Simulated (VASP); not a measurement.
# Si2W (I4/mmm) in VASP: a series of runs

Si2W is run at these levels: PBE, revPBE; tasks: single point.

Everything below comes from runs of VASP 6.6.1. Logs are shortened: lines on timing, memory, paths and dates and some standing lists are left out, and cuts for length are marked.

## 1. The cell of the first run

Symmetry: I4/mmm, No. 139, tetragonal system. Conventional cell: a = 3.229 Å, b = 3.229 Å, c = 7.709 Å, α = 90.00°, β = 90.00°, γ = 90.00°. Within 3.4 Å of Si (site symmetry 4mm) lie 9 Si at 2.55 to 3.23 Å and 5 W at 2.58 to 2.62 Å. W (site symmetry 4/mmm) has 10 Si at 2.58 to 2.62 Å and 4 W at 3.23 Å within 3.4 Å.

## 2. Single point, PBE (strain -0.0200 x Voigt [0, 0, 1, 0, 0, 0])

File INCAR:

```
ALGO = Normal
EDIFF = 1E-7
ENCUT = 520
GGA = PE
ISIF = 2
ISMEAR = 0
LASPH = T
LCHARG = T
LELF = T
LREAL = F
LVHAR = T
LWAVE = F
NBANDS = 18
NELM = 60
PREC = Accurate
SIGMA = 0.15
```

File KPOINTS:

```
k-points
0
Gamma
  20 20 20
```

File POSCAR:

```
Si2W
1.0
   -1.6144976568      1.6144976568      3.8547456313
    1.6144976568     -1.6144976568      3.8547456313
    1.6144976568      1.6144976568     -3.8547456313
Si W
2 1
Direct
    0.3345744059      0.3345744059      0.0000000000
    0.6654255941      0.6654255941      0.0000000000
    0.0000000000      0.0000000000      0.0000000000
```

Potentials or basis: VASP PAW PBE potentials, release 64 (Si, W_sv).

Launch:

```console
$ cat potpaw_PBE.64/Si/POTCAR potpaw_PBE.64/W_sv/POTCAR > POTCAR
$ mpirun -np 1 vasp_std > vasp.out
```

OUTCAR:

```text
EDIFF = 1E-7
   ENCUT = 520
   GGA = PE
   ISIF = 2
   ISMEAR = 0
   LASPH = T
   LREAL = F
   NELM = 60
   PREC = Accurate

 ion  position               nearest neighbor table
   1  0.335  0.335  0.000-   2 2.55   3 2.58   3 2.62   3 2.62   3 2.62   3 2.62   2 2.63   2 2.63
                             2 2.63   2 2.63
   2  0.665  0.665  0.000-   1 2.55   3 2.58   3 2.62   3 2.62   3 2.62   3 2.62   1 2.63   1 2.63
                             1 2.63   1 2.63
   3  0.000  0.000  0.000-   1 2.58   2 2.58   2 2.62   2 2.62   1 2.62   1 2.62   2 2.62   2 2.62
                             1 2.62   1 2.62

  LATTYP: Found a body centered tetragonal cell.
 ALAT       =     3.2289953136
 C/A-ratio  =     2.3875820538

  Lattice vectors:

 A1 = (  -1.6144976568,   1.6144976568,   3.8547456313)
 A2 = (   1.6144976568,  -1.6144976568,   3.8547456313)
 A3 = (   1.6144976568,   1.6144976568,  -3.8547456313)

Analysis of symmetry for initial positions (statically):
=====================================================================
 Subroutine PRICEL returns:
 Original cell was already a primitive cell.

 Routine SETGRP: Setting up the symmetry group for a
 body centered tetragonal supercell.

 Subroutine GETGRP returns: Found 16 space group operations
 (whereof 16 operations were pure point group operations)
 out of a pool of 16 trial point group operations.

The static configuration has the point symmetry D_4h.

Analysis of symmetry for dynamics (positions and initial velocities):
=====================================================================
 Subroutine PRICEL returns:
 Original cell was already a primitive cell.

 Routine SETGRP: Setting up the symmetry group for a
 body centered tetragonal supercell.

 Subroutine GETGRP returns: Found 16 space group operations
 (whereof 16 operations were pure point group operations)
 out of a pool of 16 trial point group operations.

The dynamic configuration has the point symmetry D_4h.

 Subroutine INISYM returns: Found 16 space group operations
 (whereof 16 operations are pure point group operations),
 and found     1 'primitive' translations

----------------------------------------------------------------------------------------

                                     Primitive cell

  volume of cell :      40.1912

[... 88 lines left out ...]
   ENCUT  =  520.0 eV  38.22 Ry    6.18 a.u.   8.33  8.33  8.33*2*pi/ulx,y,z
   NELM   =     60;   NELMIN=  2; NELMDL= -5     # of ELM steps
   EDIFF  = 0.1E-06   stopping-criterion for ELM
   LREAL  =      F    real-space projection
   EDIFFG = 0.1E-05   stopping-criterion for IOM
   NSW    =      0    number of steps for IOM
   IBRION =     -1    ionic relax: 0-MD 1-quasi-New 2-CG
   NFREE  =      0    steps in history (QN), initial steepest desc. (CG)
   ISIF   =      2    stress and relaxation
   ISYM   =      2    0-nonsym 1-usesym 2-fastsym
   POTIM  = 0.5000    time-step for ionic-motion
   TEBEG  =    0.0;   TEEND  =   0.0 temperature during run
   PSTRESS=    0.0 pullay stress
   NELECT =      22.0000    total number of electrons
   NUPDOWN=      -1.0000    fix difference up-down
   EMIN   =  10.00;   EMAX   =-10.00  energy-range for DOS
   EFERMI =   0.00;   METHOD = LEGACY
   ISMEAR =     0;   SIGMA  =   0.15  broadening in eV -4-tet -1-fermi 0-gaus
   EFERMI_NEDOS =   21; number of points for ismear=-14 and -15
   IALGO  =     38    algorithm
   IMIX   =      4    mixing-type and parameters
     AMIX     =   0.40;   BMIX     =  1.00
     AMIX_MAG =   1.60;   BMIX_MAG =  1.00
  volume/ion in A,a.u.               =      13.40        90.41
  Fermi-wavevector in a.u.,A,eV,Ry     =   1.339180  2.530683 24.400721  1.793402
  Thomas-Fermi vector in A             =   2.467592
   LORBIT       =      0    0 simple, 1 ext, 2 COOP (PROOUT), +10 PAW based schemes
   GGA     = PE    functional components
   LHFCALC =     F    Hartree Fock is set to
   AEXX    =    0.0000 exact exchange contribution
   IVDW    =     0    specifies the selected vdW correction
   LEPSILON=     F    determine dielectric tensor
   LRPA    =     F    only Hartree local field effects (RPA)
 non-spin polarized calculation
 Gauss-broadening in eV      SIGMA  =   0.15
  energy-cutoff  :      520.00
  volume of cell :       40.19
 maximum number of plane-waves:      1103
 NGX is ok and might be reduce to    36

 number of electron      22.0000000 magnetization

 Free energy of the ion-electron system (eV)
  ---------------------------------------------------
  ext. energy  EPLUGINS =         0.00000000
  ---------------------------------------------------
  free energy    TOTEN  =       -24.78659200 eV

  energy without entropy =      -24.78417702  energy(sigma->0) =      -24.78538451

 E-fermi :  11.9853     XC(G=0): -12.5548

 val. band max:       11.9839002615   @ k =  -0.4000  -0.4500   0.3500
 cond. band min:      11.9903363295   @ k =  -0.4000  -0.4500   0.4000
 fundamental gap:      0.0064360681
 Fermi energy:        11.9853494548

 k-point     1 :       0.0000    0.0000    0.0000
  band No.  band energies     occupation
      1     -61.7994      2.00000
      2     -26.0589      2.00000
      3     -26.0589      2.00000
      4     -26.0519      2.00000
      5      -2.0825      2.00000
      6       5.2039      2.00000
[... 481 lines left out ...]
      5       0.0521      2.00000
      6       4.0929      2.00000
[... 10 lines left out ...]
     17      19.3519      0.00000
     18      20.5051      0.00000

 [... further k-points ...]

------------------------ aborting loop because EDIFF is reached ----------------------------------------

  FORCE on cell =-STRESS in cart. coord.  units (eV):
  Direction    XX          YY          ZZ          XY          YZ          ZX
  --------------------------------------------------------------------------------------
  -------------------------------------------------------------------------------------
  Total        0.5404130      0.5404130      2.9474204      0.0000000      0.0000000      0.0000000
  in kB       21.5429812     21.5429812    117.4957399      0.0000000      0.0000000      0.0000000
  external PRESSURE =      53.5272341 kB  Pullay stress =       0.0000000 kB

 VOLUME and BASIS-vectors are now :
 -----------------------------------------------------------------------------
  energy-cutoff  :      520.00
  volume of cell :       40.19
      direct lattice vectors                 reciprocal lattice vectors
    -1.614497657  1.614497657  3.854745631     0.000000000  0.309693853  0.129710245
     1.614497657 -1.614497657  3.854745631     0.309693853  0.000000000  0.129710245
     1.614497657  1.614497657 -3.854745631     0.309693853  0.309693853  0.000000000

 POSITION                                       TOTAL-FORCE (eV/Angst)
 -----------------------------------------------------------------------------------
      0.00000      0.00000      2.57940         0.000000      0.000000     -0.054068
      0.00000      0.00000      5.13009        -0.000000     -0.000000      0.054068
      0.00000      0.00000      0.00000         0.000000      0.000000      0.000000
 -----------------------------------------------------------------------------------
    total drift:                                0.000000     -0.000000      0.000000

  FREE ENERGIE OF THE ION-ELECTRON SYSTEM (eV)
  ---------------------------------------------------
  free  energy   TOTEN  =       -24.7865920028 eV

  energy  without entropy=      -24.7841770242  energy(sigma->0) =      -24.78538451
```

stdout:

```text
POSCAR found type information on POSCAR SiW
 POSCAR found :  2 types and       3 ions
 scaLAPACK will be used
 LDA part: xc-table for (Slater+PW92), standard interpolation
 POSCAR, INCAR and KPOINTS ok, starting setup
 FFT: planning ... GRIDC
 FFT: planning ... GRID_SOFT
 FFT: planning ... GRID
 WAVECAR not read
 entering main loop
```

It took 18 min on 1 thread of Intel Xeon 8259CL, shared host; peak memory 0.55 GiB.

What came out:

* Free energy: -24.7866 eV
* Pressure: 5.4 GPa
* Largest force: 0.054 eV/Å
* Band gap on the k mesh: zero (bands 11 and 12 overlap by 1.16 eV)

Forces in eV/Å, atoms in the order of the input:
```
Si   0.000  0.000 -0.054
Si   0.000  0.000  0.054
W    0.000  0.000  0.000
```

Stress tensor (GPa, compression positive):
```
 2.15  0.00  0.00
 0.00  2.15  0.00
 0.00  0.00 11.75
```

Caveat: the cell differs from its parent crystal (strain -0.0200 x Voigt [0, 0, 1, 0, 0, 0]); the stress differs along the axes, from 2 to 12 GPa; spin-orbit coupling is left out, which moves the levels of the heavy elements.

## 3. Single point, revPBE

File INCAR:

```
SYSTEM = Si2W
PREC = Accurate
ENCUT = 520
EDIFF = 1E-6
ISMEAR = 0
SIGMA = 0.15
LREAL = .FALSE.
LASPH = .TRUE.
NELM = 60
ALGO = Normal
ISIF = 2
LWAVE = .FALSE.
LCHARG = .TRUE.
GGA = RE
LELF = .TRUE.
LVHAR = .TRUE.
NBANDS = 18
```

File KPOINTS:

```
regular mesh
0
G
  20 20 20
  0 0 0
```

POSCAR is that of step 2.

Potentials or basis: VASP PAW PBE potentials, release 64 (Si, W_sv).

Launch:

```console
$ cat potpaw_PBE.64/Si/POTCAR potpaw_PBE.64/W_sv/POTCAR > POTCAR
$ mpirun -np 1 vasp_std > vasp.out
```

Wall time 15 min (1 thread of Intel Xeon 8259CL, shared host); peak memory 0.55 GiB.

The run converged. Its results:

```
Free energy            : -23.8574 eV
Pressure               : 7.1 GPa
Largest force          : 0.080 eV/Å
Band gap on the k mesh : zero (bands 11 and 12 overlap by 1.16 eV)
```

Forces on the atoms (eV/Å):
```
Si   0.000  0.000 -0.080
Si   0.000  0.000  0.080
W    0.000  0.000  0.000
```

Stress tensor (GPa, compression positive):
```
 3.90  0.00  0.00
 0.00  3.90  0.00
 0.00  0.00 13.62
```

Levels at points of the mesh, in eV from the Fermi level:
| k point | band 9 | band 10 | band 11 | band 12 | band 13 | band 14 |
| --- | --- | --- | --- | --- | --- | --- |
| (0.00, 0.00, 0.00) | -2.91 | -2.91 | 0.55 | 2.74 | 2.91 | 2.99 |
| (0.50, 0.00, 0.00) | -2.87 | -2.69 | -0.46 | 2.69 | 2.73 | 4.21 |
| (0.50, 0.50, 0.00) | -5.03 | -3.09 | -1.76 | 2.96 | 3.09 | 3.14 |
| (0.50, 0.50, 0.50) | -0.93 | -0.93 | -0.42 | -0.42 | 0.76 | 4.96 |

Caveat: the stress differs along the axes, from 4 to 14 GPa; the PAW data sets were made with another functional, which shifts forces and pressure a little; spin-orbit coupling is left out, which moves the levels of the heavy elements.

## 4. Single point, PBE (strain -0.0100 x Voigt [0, 0, 1, 0, 0, 0])

File INCAR:

```
  PREC = Accurate
  ENCUT = 520
  EDIFF = 1E-6
  ISMEAR = 0
  SIGMA = 0.15
  LREAL = False
  LASPH = True
  NELM = 80
  ALGO = Normal
  ISIF = 2
  LWAVE = False
  LCHARG = False
  GGA = PE
  NBANDS = 18
```

File KPOINTS:

```
Automatic mesh
0
Gamma
  20 20 20
```

File POSCAR:

```
Si2W
1.0
   -1.6144976568      1.6144976568      3.8940797704
    1.6144976568     -1.6144976568      3.8940797704
    1.6144976568      1.6144976568     -3.8940797704
Si W
2 1
Direct
    0.3345744059      0.3345744059      0.0000000000
    0.6654255941      0.6654255941      0.0000000000
    0.0000000000      0.0000000000      0.0000000000
```

Launch:

```console
$ cat potpaw_PBE.64/Si/POTCAR potpaw_PBE.64/W_sv/POTCAR > POTCAR
$ mpirun -np 1 vasp_std > vasp.out
```

Wall time 13 min (1 thread of Intel Xeon 8259CL, shared host); peak memory 0.56 GiB.

Results (log left out):

```yaml
Free_energy: -24.8089 eV
Pressure: 2.6 GPa
Largest_force: 0.031 eV/Å
Band_gap_on_the_k_mesh: zero (bands 11 and 12 overlap by 1.22 eV)
```

Forces in eV/Å, atoms in the order of the input:
```
Si   0.000  0.000 -0.031
Si   0.000  0.000  0.031
W    0.000  0.000  0.000
```

Stress tensor (GPa, compression positive):
```
1.10 0.00 0.00
0.00 1.10 0.00
0.00 0.00 5.62
```

Levels at points of the mesh, in eV from the Fermi level:
| k point | band 9 | band 10 | band 11 | band 12 | band 13 | band 14 |
| --- | --- | --- | --- | --- | --- | --- |
| (0.00, 0.00, 0.00) | -2.85 | -2.85 | 0.58 | 2.69 | 2.97 | 3.02 |
| (0.50, 0.00, 0.00) | -2.80 | -2.70 | -0.43 | 2.66 | 2.75 | 4.06 |
| (0.50, 0.50, 0.00) | -4.99 | -3.14 | -1.74 | 2.91 | 2.93 | 3.11 |
| (0.50, 0.50, 0.50) | -0.89 | -0.89 | -0.45 | -0.45 | 0.77 | 4.69 |

Caveat: the cell differs from its parent crystal (strain -0.0100 x Voigt [0, 0, 1, 0, 0, 0]); spin-orbit coupling is left out, which moves the levels of the heavy elements.

## 5. Summary

```csv
level,cell,gap on the mesh (eV),pressure (GPa),largest force (eV/Å)
PBE,"a = 4.480 Å, angles 137.8, 137.8, 61.3°, 3 atoms",none,5.4,0.05
revPBE,"a = 4.480 Å, angles 137.8, 137.8, 61.3°, 3 atoms",none,7.1,0.08
PBE,"a = 4.514 Å, angles 138.1, 138.1, 60.8°, 3 atoms",none,2.6,0.03
```

Alike in all rows: task single point; potentials or basis VASP PAW PBE potentials, release 64 (Si, W_sv); no spin polarisation; k mesh 20 × 20 × 20; cutoff (eV) 520; smearing gaussian 0.15 eV.

Caveats: spin-orbit coupling is left out, which moves the levels of the heavy elements; the stress differs along the axes, from 2 to 12 GPa (at least some runs); the stress differs along the axes, from 4 to 14 GPa (at least some runs); the PAW data sets were made with another functional, which shifts forces and pressure a little (at least some runs).

Absolute energies hang on the potentials; compare differences alone.

The gap in the log of VASP goes by the Fermi energy; the results here count the filled bands.